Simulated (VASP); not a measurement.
A run of VASP 6.6.1 is set up as follows.

INCAR

```
ALGO = Normal
EDIFF = 1E-6
EDIFFG = -0.01
ENCUT = 600
GGA = PE
IBRION = 2
ISIF = 3
ISMEAR = 0
LASPH = True
LCHARG = False
LREAL = False
LWAVE = False
NELM = 100
NSW = 100
PREC = Accurate
SIGMA = 0.1
```

The input KPOINTS:

```
k-points
0
Gamma
  6 6 10
```

File POSCAR:

```
As
1.0
    7.7865501881      0.0000000000      0.0000000000
   -3.8932750941      6.7433502708      0.0000000000
    0.0000000000      0.0000000000      3.9639618720
As
8
Direct
    0.8128652911      0.1871347089      0.5000000000
    0.8128652911      0.6257305822      0.5000000000
    0.3742694178      0.1871347089      0.5000000000
    0.1871347089      0.8128652911      0.5000000000
    0.1871347089      0.3742694178      0.5000000000
    0.6257305822      0.8128652911      0.5000000000
    0.3333333333      0.6666666667      0.0000000000
    0.6666666667      0.3333333333      0.0000000000
```

Potentials or basis: VASP PAW PBE potentials, release 64 (As).

Run with:

```sh
$ cat potpaw_PBE.64/As/POTCAR > POTCAR
$ mpirun -np 1 vasp_std > vasp.out
```

(1) Estimate the band gap on the k mesh.

(2) Estimate the space group after relaxing (to 0.1 Å).

## Answers

(1) zero (bands 20 and 21 overlap by 0.65 eV).

(2) P6/mmm (No. 191).

The PBE cell relaxation behind this (8 atoms in its input) took 11 min (wall time) on one MPI rank of Intel Xeon 6975P-C (Granite Rapids). The host was shared, so the time is rough.
